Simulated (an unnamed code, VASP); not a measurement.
# One calculation of Cu, two programs

Contents of INCAR:

```
SYSTEM = Cu
PREC     = Accurate       ! precision mode
ENCUT    = 820            ! plane-wave cutoff, eV
EDIFF    = 1E-6           ! SCF threshold, eV
ISMEAR   = 0              ! smearing method
SIGMA    = 0.15           ! smearing width, eV
LREAL    = .False.        ! projectors in reciprocal space
LASPH    = .True.         ! aspherical terms in the spheres
NELM     = 120            ! most SCF steps
ALGO     = Normal         ! electronic algorithm
ISIF     = 2              ! what is computed and relaxed
LWAVE    = .False.        ! write WAVECAR
LCHARG   = .False.        ! write CHGCAR
GGA      = CA             ! functional
NBANDS   = 16             ! bands
GGA_COMPAT= .False.
```

File KPOINTS:

```
Automatic mesh
0
Gamma
  24 24 24
  0 0 0
```

The input POSCAR:

```
Cu
1.0
   -1.3940000401      1.3940000401      1.3498102388
    1.3940000401     -1.3940000401      1.3498102388
    1.3940000401      1.3940000401     -1.3498102388
Cu
1
Direct
    0.0000000000      0.0000000000      0.0000000000
```

Input for the unnamed code:

```yaml
crystal:
  lattice:
    - [-1.3940000401, 1.3940000401, 1.3498102388]
    - [1.3940000401, -1.3940000401, 1.3498102388]
    - [1.3940000401, 1.3940000401, -1.3498102388]
  atoms:
    - { symbol: Cu, position: [0.0, 0.0, 0.0] }
basis:
  ecutwfc: 520.0
kpoints:
  mp_grid: { grid: [24, 24, 24] }
hamiltonian:
  xc: lda
  pseudopotentials: { kind: paw, paw: { folder: soft_1 } }
scf:
  occupations: { method: gaussian, width: 0.15 }
output:
  forces: true
  stress: true
  eigenvalues: true
```

Alike in both runs: task single point; functional LDA; k mesh 24 × 24 × 24; occupations gaussian, width 0.15 eV; no spin polarisation.

```csv
,VASP,unnamed code
version,VASP 6.6.1,unnamed code
potentials or method,"VASP PAW LDA potentials, release 64 (Cu_sv_GW)","scalar-relativistic, plane waves, PAW"
plane-wave cutoff (eV),820,520
valence electrons in the cell,19,19
```

|  | VASP | unnamed code | unnamed code less VASP |
| --- | --- | --- | --- |
| gap on the k mesh at the Fermi level (eV) | none | none | - |
| pressure (GPa) | 7.6 | 8.3 | +0.71 |

The unnamed code warns that its potentials were made for another functional, while VASP's fit it. LDA's correlation is that of Perdew and Zunger in VASP and of Perdew and Wang (1992) in the unnamed code. A gap of «none» marks a metal or a gap that the smearing closes.

Cost of the runs:

|  | unnamed code | VASP |
| --- | --- | --- |
| wall time | 4 s | not given |
| run on | 1 thread | 1 core |
| processor | AMD EPYC 9R45 (Zen 5) | Intel Xeon Platinum 8488C (Sapphire Rapids) |
| launch command | `dft run input.yaml --threads 1 --pin off --max-ram 2048MiB --backend cpu --events-out ev --progress --plain --runs-dir out` | `mpirun -np 1 vasp_std > vasp.out` |

Each time is that of a single run on a shared host, so it is rough. A time includes anything else that the run computed. The unnamed code was a development build.
